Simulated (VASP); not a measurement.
TePt, 8 atoms in the cell. The cell holds a slab with vacuum, 8 atoms: a = 3.943 Å, b = 3.943 Å, c = 25.572 Å, α = 90.00°, β = 90.00°, γ = 120.00°.  This cell differs from its parent crystal: layers slid over each other.

| Property | Result |
| --- | --- |
| Program | VASP 6.6.1 |
| Task | single point |
| Functional | PBE |
| Dispersion | D3(BJ) |
| Potentials or basis | VASP PAW PBE potentials, release 64 (Te, Pt) |
| Cutoff | 400 eV |
| k mesh | 9 × 9 × 1 |
| Occupations | gaussian, width 0.1 eV |
| Spin | no spin polarisation |
| Dipole correction | yes |
| Further INCAR settings | ALGO = Normal; EDIFF = 1e-06; NBANDS = 42; NELMDL = -8 |

Potentials or basis: VASP PAW PBE potentials, release 64 (Te, Pt).

Run with:

```bash
$ cat potpaw_PBE.64/Te/POTCAR potpaw_PBE.64/Pt/POTCAR > POTCAR
$ mpirun -np 1 vasp_std > vasp.out
```

Hardware: 1 thread of Oxide Virtual Turin-like Processor (shared host).

How long does it take, and how much memory?

Wall time 25 min on 1 thread of Oxide Virtual Turin-like Processor (shared host), peak memory 0.53 GiB. Counts: scf iterations 30, k points 41.
